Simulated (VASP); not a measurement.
Runs of VASP 6.6.1 on RbCl. The structure is that of space group Fm-3m (No. 225), or close to it. The cells are those of the table. 

```csv
level,potentials or basis,spin,cell,k mesh,cutoff (eV),smearing,dipole correction,gap on the mesh (eV),pressure (GPa),moment (μB)
PBEsol,"VASP PAW PBE potentials, release 64 (Rb_sv, Cl)","non-collinear, zero start, SOC","a = 4.661 Å, angles 60.0°, 2 atoms",7 × 7 × 7,500,gaussian 0.05 eV,no,-,-0.3,0.00
LDA,"VASP PAW LDA potentials, release 64 (Rb_sv, Cl)",off,"a = 4.630 Å, angles 60.0°, 2 atoms",7 × 7 × 7,500,fermi-dirac 0.05 eV,no,(c),-1.4,-
PBEsol,"VASP PAW PBE potentials, release 64 (Rb_sv, Cl)",off,"a = 4.536 Å, angles 60.0°, 2 atoms",7 × 7 × 7,500,fermi-dirac 0.05 eV,no,5.08,1.2,-
PBEsol,"VASP PAW PBE potentials, release 64 (Rb_sv, Cl)","non-collinear, zero start, SOC","a = 4.599 Å, angles 60.0°, 2 atoms",7 × 7 × 7,500,gaussian 0.05 eV,no,-,0.3,0.00
LDA,"VASP PAW LDA potentials, release 64 (Rb_sv, Cl)",off,"a = 4.661 Å, angles 60.0°, 2 atoms",7 × 7 × 7,500,fermi-dirac 0.05 eV,no,4.54,(a),-
r2SCAN,"VASP PAW PBE potentials, release 64 (Rb_sv, Cl)",off,"a = 4.536 Å, angles 60.0°, 2 atoms",7 × 7 × 7,550,fermi-dirac 0.05 eV,no,5.86,2.0,-
PBEsol,"VASP PAW PBE potentials, release 64 (Rb_sv, Cl)","non-collinear, zero start, SOC","a = 4.691 Å, angles 60.0°, 2 atoms",7 × 7 × 7,500,gaussian 0.05 eV,no,-,(d),0.00
PBEsol,"VASP PAW PBE potentials, release 64 (Rb_sv, Cl)","non-collinear, zero start, SOC","a = 4.536 Å, angles 60.0°, 2 atoms",7 × 7 × 7,500,gaussian 0.05 eV,no,-,1.2,0.00
PBE,"VASP PAW PBE potentials, release 64 (Rb_sv, Cl)",off,"a = 4.630 Å, angles 60.0°, 2 atoms",6 × 6 × 6,520,gaussian 0.02 eV,-,5.05,1.2,-
PBEsol,"VASP PAW PBE potentials, release 64 (Rb_sv, Cl)","non-collinear, zero start, SOC","a = 4.721 Å, angles 60.0°, 2 atoms",7 × 7 × 7,500,gaussian 0.05 eV,no,-,-0.9,0.00
PBEsol,"VASP PAW PBE potentials, release 64 (Rb_sv, Cl)","non-collinear, zero start, SOC","a = 4.568 Å, angles 60.0°, 2 atoms",7 × 7 × 7,500,gaussian 0.05 eV,no,-,0.7,0.00
LDA,"VASP PAW LDA potentials, release 64 (Rb_sv, Cl)",off,"a = 4.568 Å, angles 60.0°, 2 atoms",7 × 7 × 7,500,fermi-dirac 0.05 eV,no,4.73,(b),-
```

Alike in all rows: task single point.

Q: Estimate the missing entries.

A: (a) -1.7; (b) -0.7; (c) 4.60; (d) -0.6.

Caveats: the PAW data sets were made with another functional, which shifts forces and pressure a little (at least some runs); an odd mesh through Γ misses points on the zone boundary, where band edges can lie (at least some runs).

A k mesh can miss the band edges, and rows without SOC leave out spin-orbit coupling on Rb.

Wall time of the runs with 2 atoms in the input: LDA single point (3 runs), 21 to 23 s each; PBEsol single point, 31 s; PBEsol single point with spin-orbit coupling (6 runs), 44 to 61 s each; PBE single point, 62 s; r2SCAN single point, 1.7 min. They ran on one MPI rank of various AMD EPYC and Intel Xeon processors. Launch command of the longest: `mpirun -np 1 vasp_std > vasp.out`. The times give a sense of scale, and aren't a controlled comparison. The hosts were shared with other jobs, which can slow a run.
